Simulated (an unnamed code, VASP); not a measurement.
**Y2SbN: VASP beside the unnamed code**

```
Y Sb N
1.0
     3.96485    0.00000    0.00000
     0.00000    3.96485    0.00000
     0.00000    0.00000    5.66872
Y Sb N
2 1 1
Direct
  0.00000 0.00000 0.00000
  0.50000 0.50000 0.50000
  0.00000 0.00000 0.50000
  0.50000 0.50000 0.00000
```

Alike in both runs: task relaxation of cell and atoms; functional PBEsol; k mesh 10 × 10 × 8; occupations fermi-dirac, width 0.15 eV; no spin polarisation.

|  | VASP | unnamed code |
| --- | --- | --- |
| version | VASP 6.6.1 | unnamed code |
| potentials or method | VASP PAW PBE potentials, release 64 (Y_sv, Sb, N) | scalar-relativistic, plane waves, PAW |
| plane-wave cutoff (eV) | 600 | 420 |
| valence electrons in the cell | 32 | 42 |

```csv
,VASP,unnamed code,unnamed code less VASP
"gap on the k mesh at the Fermi level, each at its own relaxed structure (eV)",none,none,-
relaxed volume (Å³/atom),22.27,22.28,+0.009
relaxed length of the cell vector where the two differ most in proportion (Å),3.963,3.965,+0.0014
```

VASP's potentials were made for PBE, not for PBEsol. A gap of «none» marks a metal or a gap that the smearing closes. VASP's potentials hold 32 valence electrons a cell and the unnamed code's 42, so a difference there can come from the potentials and not from the codes.

Spin-orbit coupling is off throughout.
